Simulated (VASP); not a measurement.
# Ni (P6_3/mmc) in VASP: a series of runs

The runs below take Ni through single point, with r2SCAN.

Everything below comes from runs of VASP 6.6.1. Logs are shortened: lines on timing, memory, paths and dates and some standing lists are left out, and cuts for length are marked.

### Step 1. The cell of the first run

It takes space group P6_3/mmc (No. 194, hexagonal). Conventional cell: a = 2.540 Å, b = 2.540 Å, c = 4.190 Å, α = 90.00°, β = 90.00°, γ = 120.00°. Ni (site symmetry -6m2) has 12 Ni at 2.54 to 2.56 Å within 3.4 Å.

### Step 2. Single point, r2SCAN (volume scaled by 1.12)

The input, POSCAR:

```
Ni
1.0
    2.5400099131      0.0000000000      0.0000000000
   -1.2700049565      2.1997131106      0.0000000000
    0.0000000000      0.0000000000      4.1896645465
Ni
2
Direct
    0.3333333333      0.6666666667      0.2500000000
    0.6666666667      0.3333333333      0.7500000000
```

The input, INCAR.step1:

```
PREC = Accurate
ENCUT = 520
ISMEAR = -1
SIGMA = 0.1
LREAL = F
LASPH = T
NELM = 60
NBANDS = 17
GGA = PE
ALGO = Normal
EDIFF = 1E-4
LWAVE = T
LCHARG = F
```

The input, INCAR.step2:

```
PREC = Accurate
ENCUT = 520
EDIFF = 1E-6
ISMEAR = -1
SIGMA = 0.1
LREAL = F
LASPH = T
NELM = 60
ALGO = Normal
ISIF = 2
LWAVE = F
LCHARG = F
METAGGA = R2SCAN
LMIXTAU = T
NBANDS = 17
ISTART = 1
```

The input, KPOINTS:

```
Automatic mesh
0
Gamma
  17 17 9
```

Potentials or basis: VASP PAW PBE potentials, release 64 (Ni).

The run is started by

```
$ cat potpaw_PBE.64/Ni/POTCAR > POTCAR
$ cp INCAR.step1 INCAR
$ mpirun -np 1 vasp_std > vasp.out
$ cp INCAR.step2 INCAR
$ mpirun -np 1 vasp_std > vasp.out
```

OUTCAR:

```text
PREC = Accurate
   ENCUT = 520
   EDIFF = 1E-6
   ISMEAR = -1
   LREAL = F
   LASPH = T
   NELM = 60
   ISIF = 2
   METAGGA = R2SCAN
   ISTART = 1

 ion  position               nearest neighbor table
   1  0.333  0.667  0.250-   2 2.56   2 2.56   2 2.56   2 2.56   2 2.56   2 2.56
   2  0.667  0.333  0.750-   1 2.56   1 2.56   1 2.56   1 2.56   1 2.56   1 2.56

  LATTYP: Found a hexagonal cell.
 ALAT       =     2.5400099131
 C/A-ratio  =     1.6494677934

  Lattice vectors:

 A1 = (   2.5400099131,   0.0000000000,   0.0000000000)
 A2 = (  -1.2700049565,   2.1997131106,   0.0000000000)
 A3 = (   0.0000000000,   0.0000000000,   4.1896645465)

Analysis of symmetry for initial positions (statically):
=====================================================================
 Subroutine PRICEL returns:
 Original cell was already a primitive cell.

 Routine SETGRP: Setting up the symmetry group for a
 hexagonal supercell.

 Subroutine GETGRP returns: Found 24 space group operations
 (whereof 12 operations were pure point group operations)
 out of a pool of 24 trial point group operations.

The static configuration has the point symmetry D_3d.
 The point group associated with its full space group is D_6h.

Analysis of symmetry for dynamics (positions and initial velocities):
=====================================================================
 Subroutine PRICEL returns:
 Original cell was already a primitive cell.

 Routine SETGRP: Setting up the symmetry group for a
 hexagonal supercell.

 Subroutine GETGRP returns: Found 24 space group operations
 (whereof 12 operations were pure point group operations)
 out of a pool of 24 trial point group operations.

The dynamic configuration has the point symmetry D_3d.
 The point group associated with its full space group is D_6h.

 Subroutine INISYM returns: Found 24 space group operations
 (whereof 12 operations are pure point group operations),
 and found     1 'primitive' translations

----------------------------------------------------------------------------------------

                                     Primitive cell

  volume of cell :      23.4089

  direct lattice vectors                    reciprocal lattice vectors
     2.540009913  0.000000000  0.000000000     0.393699251  0.227302368  0.000000000
    -1.270004957  2.199713111  0.000000000     0.000000000  0.454604737  0.000000000
     0.000000000  0.000000000  4.189664547     0.000000000  0.000000000  0.238682594

  length of vectors
[... 82 lines left out ...]
   EDIFF  = 0.1E-05   stopping-criterion for ELM
   LREAL  =      F    real-space projection
   EDIFFG = 0.1E-04   stopping-criterion for IOM
   NSW    =      0    number of steps for IOM
   IBRION =     -1    ionic relax: 0-MD 1-quasi-New 2-CG
   NFREE  =      0    steps in history (QN), initial steepest desc. (CG)
   ISIF   =      2    stress and relaxation
   ISYM   =      2    0-nonsym 1-usesym 2-fastsym
   POTIM  = 0.5000    time-step for ionic-motion
   TEBEG  =    0.0;   TEEND  =   0.0 temperature during run
   PSTRESS=    0.0 pullay stress
   NELECT =      20.0000    total number of electrons
   NUPDOWN=      -1.0000    fix difference up-down
   EMIN   =  10.00;   EMAX   =-10.00  energy-range for DOS
   EFERMI =   0.00;   METHOD = LEGACY
   ISMEAR =    -1;   SIGMA  =   0.10  broadening in eV -4-tet -1-fermi 0-gaus
   EFERMI_NEDOS =   21; number of points for ismear=-14 and -15
   IALGO  =     38    algorithm
   IMIX   =      4    mixing-type and parameters
     AMIX     =   0.40;   BMIX     =  1.00
     AMIX_MAG =   1.60;   BMIX_MAG =  1.00
  volume/ion in A,a.u.               =      11.70        78.99
  Fermi-wavevector in a.u.,A,eV,Ry     =   1.553428  2.935554 32.832763  2.413140
  Thomas-Fermi vector in A             =   2.657661
   LORBIT       =      0    0 simple, 1 ext, 2 COOP (PROOUT), +10 PAW based schemes
   METAGGA = R2SCAN    functional components
   LHFCALC =     F    Hartree Fock is set to
   AEXX    =    0.0000 exact exchange contribution
   IVDW    =     0    specifies the selected vdW correction
   LEPSILON=     F    determine dielectric tensor
   LRPA    =     F    only Hartree local field effects (RPA)
 non-spin polarized calculation
  energy-cutoff  :      520.00
  volume of cell :       23.41
 maximum number of plane-waves:       646
 NGX is ok and might be reduce to    20
   NGX =  9   NGY =  9   NGZ = 15

 number of electron      20.0000001 magnetization

 Free energy of the ion-electron system (eV)
  ---------------------------------------------------
  ext. energy  EPLUGINS =         0.00000000
  ---------------------------------------------------
  free energy    TOTEN  =       -23.53182461 eV

  energy without entropy =      -23.33769030  energy(sigma->0) =      -23.43475745

 E-fermi :   8.0050     XC(G=0): -13.8568

 val. band max:        8.0012567700   @ k =   0.4706  -0.0000   0.3333
 cond. band min:       8.0056008229   @ k =   0.4118   0.0588   0.4444
 fundamental gap:      0.0043440528
 Fermi energy:         8.0049796771

 k-point     1 :       0.0000    0.0000    0.0000
  band No.  band energies     occupation
      1      -0.6576      2.00000
      2       3.8398      2.00000
      3       6.2738      2.00000
      4       6.3438      2.00000
      5       6.3438      2.00000
      6       6.5875      2.00000
[... 457 lines left out ...]
      4       5.3868      2.00000
      5       6.2436      2.00000
      6       6.3187      2.00000
[... 9 lines left out ...]
     16      27.9859      0.00000
     17      28.2553      0.00000

 [... further k-points ...]

------------------------ aborting loop because EDIFF is reached ----------------------------------------

  FORCE on cell =-STRESS in cart. coord.  units (eV):
  Direction    XX          YY          ZZ          XY          YZ          ZX
  --------------------------------------------------------------------------------------
  -------------------------------------------------------------------------------------
  Total       -2.7473022     -2.7473022     -2.7611809     -0.0000000      0.0000000      0.0000000
  in kB     -188.0339702   -188.0339702   -188.9838693     -0.0000000      0.0000000      0.0000000
  external PRESSURE =    -188.3506032 kB  Pullay stress =       0.0000000 kB

 VOLUME and BASIS-vectors are now :
 -----------------------------------------------------------------------------
  energy-cutoff  :      520.00
  volume of cell :       23.41
      direct lattice vectors                 reciprocal lattice vectors
     2.540009913  0.000000000  0.000000000     0.393699251  0.227302368  0.000000000
    -1.270004957  2.199713111  0.000000000     0.000000000  0.454604737  0.000000000
     0.000000000  0.000000000  4.189664547     0.000000000  0.000000000  0.238682594

 POSITION                                       TOTAL-FORCE (eV/Angst)
 -----------------------------------------------------------------------------------
     -0.00000      1.46648      1.04742         0.000000     -0.000000      0.000000
      1.27000      0.73324      3.14225        -0.000000      0.000000      0.000000
 -----------------------------------------------------------------------------------
    total drift:                               -0.000000      0.000000     -0.000000

  FREE ENERGIE OF THE ION-ELECTRON SYSTEM (eV)
  ---------------------------------------------------
  free  energy   TOTEN  =       -23.5318246069 eV

  energy  without entropy=      -23.3376902980  energy(sigma->0) =      -23.43475745
```

OUTCAR.step1:

```text
PREC = Accurate
   ENCUT = 520
   ISMEAR = -1
   LREAL = F
   LASPH = T
   NELM = 60
[... 702 lines left out ...]
 -----------------------------------------------------------------------------------
     -0.00000      1.46648      1.04742         0.000000     -0.000000      0.000000
      1.27000      0.73324      3.14225        -0.000000      0.000000      0.000000
 -----------------------------------------------------------------------------------
    total drift:                               -0.000000      0.000000     -0.000000

  FREE ENERGIE OF THE ION-ELECTRON SYSTEM (eV)
  ---------------------------------------------------
  free  energy   TOTEN  =       -10.8241017660 eV

  energy  without entropy=      -10.6254905530  energy(sigma->0) =      -10.72479616
```

OSZICAR.step1:

```text
N       E                     dE             d eps       ncg     rms          rms(c)
DAV:   1     0.865214824563E+02    0.86521E+02   -0.97714E+03  5794   0.168E+03
DAV:   2    -0.100001609401E+02   -0.96522E+02   -0.91009E+02  5646   0.251E+02
DAV:   3    -0.128416453033E+02   -0.28415E+01   -0.27736E+01  6469   0.570E+01
DAV:   4    -0.128735153610E+02   -0.31870E-01   -0.31858E-01  7110   0.517E+00
DAV:   5    -0.128741680843E+02   -0.65272E-03   -0.65270E-03  6458   0.669E-01    0.130E+01
DAV:   6    -0.117099692783E+02    0.11642E+01   -0.11635E+01  5804   0.730E+01    0.937E+00
DAV:   7    -0.108522336431E+02    0.85774E+00   -0.26669E+00  5879   0.315E+01    0.201E+00
DAV:   8    -0.108282550736E+02    0.23979E-01   -0.14032E-02  8583   0.146E+00    0.669E-01
DAV:   9    -0.108240809037E+02    0.41742E-02   -0.10691E-03  8644   0.562E-01    0.797E-02
DAV:  10    -0.108241017660E+02   -0.20862E-04   -0.74115E-05  4472   0.936E-02
   1 F= -.10824102E+02 E0= -.10724796E+02  d E =-.198611E+00
```

Run time: 2.5 min. Hardware: 1 thread of Intel Xeon Platinum 8488C (Sapphire Rapids), shared host; peak memory 0.18 GiB.

Results:

```
Free energy            : -23.5318 eV
Pressure               : -18.8 GPa
Band gap on the k mesh : zero (band 10 reaches 8.08 eV, above the bottom of band 11 at 7.62 eV)
```

Caveat: the cell differs from its parent crystal (volume scaled by 1.12); the PAW data sets were made with another functional, which shifts forces and pressure a little; the run has no spin polarisation. Spin polarisation is off, so any magnetic state and its effect on volume and gap are missing.

### Step 3. Single point, r2SCAN, collinear spin, ferromagnetic start

This run uses another cell than the first one, of 10.54 Å³/atom, 0.900 times its volume.

The input, POSCAR:

```
Ni
1.0
    2.4392535979      0.0000000000      0.0000000000
   -1.2196267989      2.1124555820      0.0000000000
    0.0000000000      0.0000000000      4.0893636239
Ni
2
Direct
    0.3333333333      0.6666666667      0.2500000000
    0.6666666667      0.3333333333      0.7500000000
```

The input, INCAR.step1:

```
SYSTEM = Ni
ALGO     = Normal         ! electronic algorithm
EDIFF    = 1E-4           ! SCF threshold, eV
ENCUT    = 520            ! plane-wave cutoff, eV
GGA      = PE             ! functional
ISMEAR   = -1             ! smearing method
ISPIN    = 2              ! spin polarisation
LASPH    = .True.         ! aspherical terms in the spheres
LCHARG   = .False.        ! write CHGCAR
LMAXMIX  = 4              ! l up to which the mixer works
LREAL    = .False.        ! projectors in reciprocal space
LWAVE    = .True.         ! write WAVECAR
MAGMOM   = 0.762 0.762    ! initial moments
NBANDS   = 21             ! bands
NELM     = 150            ! most SCF steps
PREC     = Accurate       ! precision mode
SIGMA    = 0.1            ! smearing width, eV
```

The input, INCAR.step2:

```
SYSTEM = Ni
ALGO     = Normal         ! electronic algorithm
EDIFF    = 1E-6           ! SCF threshold, eV
ENCUT    = 520            ! plane-wave cutoff, eV
ISIF     = 2              ! what is computed and relaxed
ISMEAR   = -1             ! smearing method
ISPIN    = 2              ! spin polarisation
ISTART   = 1            
LASPH    = .True.         ! aspherical terms in the spheres
LCHARG   = .True.         ! write CHGCAR
LELF     = .True.         ! ELF
LMAXMIX  = 4              ! l up to which the mixer works
LMIXTAU  = .True.       
LORBIT   = 11             ! projections on sites
LREAL    = .False.        ! projectors in reciprocal space
LVHAR    = .True.       
LWAVE    = .False.        ! write WAVECAR
MAGMOM   = 0.762 0.762    ! initial moments
METAGGA  = R2SCAN         ! meta-GGA
NBANDS   = 21             ! bands
NELM     = 150            ! most SCF steps
PREC     = Accurate       ! precision mode
SIGMA    = 0.1            ! smearing width, eV
```

The input, KPOINTS:

```
k-points
0
Gamma
  8 8 4
  0 0 0
```

Potentials or basis: VASP PAW PBE potentials, release 64 (Ni).

The run is started by

```
$ cat potpaw_PBE.64/Ni/POTCAR > POTCAR
$ cp INCAR.step1 INCAR
$ mpirun -np 1 vasp_std > vasp.out
$ cp INCAR.step2 INCAR
$ mpirun -np 1 vasp_std > vasp.out
```

Run time: 49 s. Hardware: 1 thread of Intel Xeon 6975P-C (Granite Rapids), shared host; peak memory 0.15 GiB.

Results (log left out):

| Quantity | Value |
| --- | --- |
| Free energy | -23.8572 eV |
| Pressure | 0.8 GPa |
| Net moment | 1.42 μB per cell |
| Site moments | Ni +0.73 μB |
| Valence electrons inside the program's atomic spheres | Ni 9.41 |

Stress tensor (GPa, compression positive):
```
 1.83  0.00  0.00
 0.00  1.83  0.00
 0.00  0.00 -1.32
```

Levels at points of the mesh, in eV from the Fermi level:
Spin up:
```tsv
k point	band 7	band 8	band 9	band 10	band 11	band 12	band 13	band 14	band 15	band 16
(0.00, 0.00, 0.00)	-2.60	-1.96	-1.96	-1.05	-1.05	-0.73	5.52	24.02	26.04	26.52
(0.50, 0.00, 0.00)	-2.59	-1.00	-0.90	-0.88	1.02	3.14	9.67	10.32	12.75	13.94
(0.00, 0.00, 0.50)	-2.86	-2.86	-1.36	-1.36	-1.36	-1.36	14.45	14.45	24.79	24.79
(0.50, 0.00, 0.50)	-1.40	-1.40	-0.93	-0.93	1.44	1.44	7.19	7.19	19.60	19.60
```
Spin down:
```csv
k point,band 7,band 8,band 9,band 10,band 11,band 12
"(0.00, 0.00, 0.00)",-1.46,-1.08,-1.08,-0.92,-0.11,-0.11
"(0.50, 0.00, 0.00)",-1.38,0.06,0.27,0.39,1.82,3.71
"(0.00, 0.00, 0.50)",-1.79,-1.79,-0.39,-0.39,-0.39,-0.39
"(0.50, 0.00, 0.50)",-0.34,-0.34,0.34,0.34,1.57,1.57
```

Caveat: the k points lie up to 0.38 Å⁻¹ apart; the PAW data sets were made with another functional, which shifts forces and pressure a little.

### Step 4. Single point, r2SCAN, collinear spin, ferromagnetic start (volume scaled by 1.12)

The input, POSCAR:

```
Ni
1.0
    2.5331629294      0.0000000000      0.0000000000
   -1.2665814647      2.1937834488      0.0000000000
    0.0000000000      0.0000000000      4.2468043157
Ni
2
Direct
    0.3333333333      0.6666666667      0.2500000000
    0.6666666667      0.3333333333      0.7500000000
```

The input, INCAR.step1:

```
SYSTEM = Ni
ALGO = Normal
EDIFF = 1E-4
ENCUT = 520
GGA = PE
ISMEAR = -1
ISPIN = 2
LASPH = .True.
LCHARG = .False.
LMAXMIX = 4
LREAL = .False.
LWAVE = .True.
MAGMOM = 0.762 0.762
NBANDS = 21
NELM = 150
PREC = Accurate
SIGMA = 0.05
```

The input, INCAR.step2:

```
SYSTEM = Ni
ALGO = Normal
EDIFF = 1E-6
ENCUT = 520
ISIF = 2
ISMEAR = -1
ISPIN = 2
ISTART = 1
LASPH = .True.
LCHARG = .False.
LMAXMIX = 4
LMIXTAU = .True.
LORBIT = 11
LREAL = .False.
LWAVE = .False.
MAGMOM = 0.762 0.762
METAGGA = R2SCAN
NBANDS = 21
NELM = 150
PREC = Accurate
SIGMA = 0.05
```

The input, KPOINTS:

```
k-points
0
Gamma
  17 17 9
  0 0 0
```

The run is started by

```
$ cat potpaw_PBE.64/Ni/POTCAR > POTCAR
$ cp INCAR.step1 INCAR
$ mpirun -np 1 vasp_std > vasp.out
$ cp INCAR.step2 INCAR
$ mpirun -np 1 vasp_std > vasp.out
```

Wall time 9.3 min (1 thread of Intel Xeon Platinum 8488C (Sapphire Rapids), shared host); peak memory 0.22 GiB.

Results (log left out):

| Item | Value |
| --- | --- |
| Free energy | -23.6572 eV |
| Pressure | -18.1 GPa |
| Net moment | 1.43 μB per cell |
| Site moments | Ni +0.75 μB |
| Valence electrons inside the program's atomic spheres | Ni 9.21 |

Stress tensor (GPa, compression positive):
```
-18.15   0.00   0.00
  0.00 -18.15   0.00
  0.00   0.00 -18.00
```

Levels at points of the mesh, in eV from the Fermi level:
Spin up:
```
           k point  band 7  band 8  band 9  band 10  band 11  band 12  band 13  band 14  band 15  band 16
(0.00, 0.00, 0.00)   -2.40   -1.77   -1.77    -0.99    -0.99    -0.49     4.69    23.00    24.46    24.46
```
Spin down:
| k point | band 5 | band 6 | band 7 | band 8 | band 9 | band 10 | band 11 | band 12 | band 13 | band 14 |
| --- | --- | --- | --- | --- | --- | --- | --- | --- | --- | --- |
| (0.00, 0.00, 0.00) | -1.29 | -1.20 | -1.20 | -1.04 | -1.04 | -0.68 | -0.23 | -0.23 | 5.51 | 22.82 |

Caveat: the cell differs from its parent crystal (volume scaled by 1.12); the PAW data sets were made with another functional, which shifts forces and pressure a little.

(Part 1 of 2 ends here.)
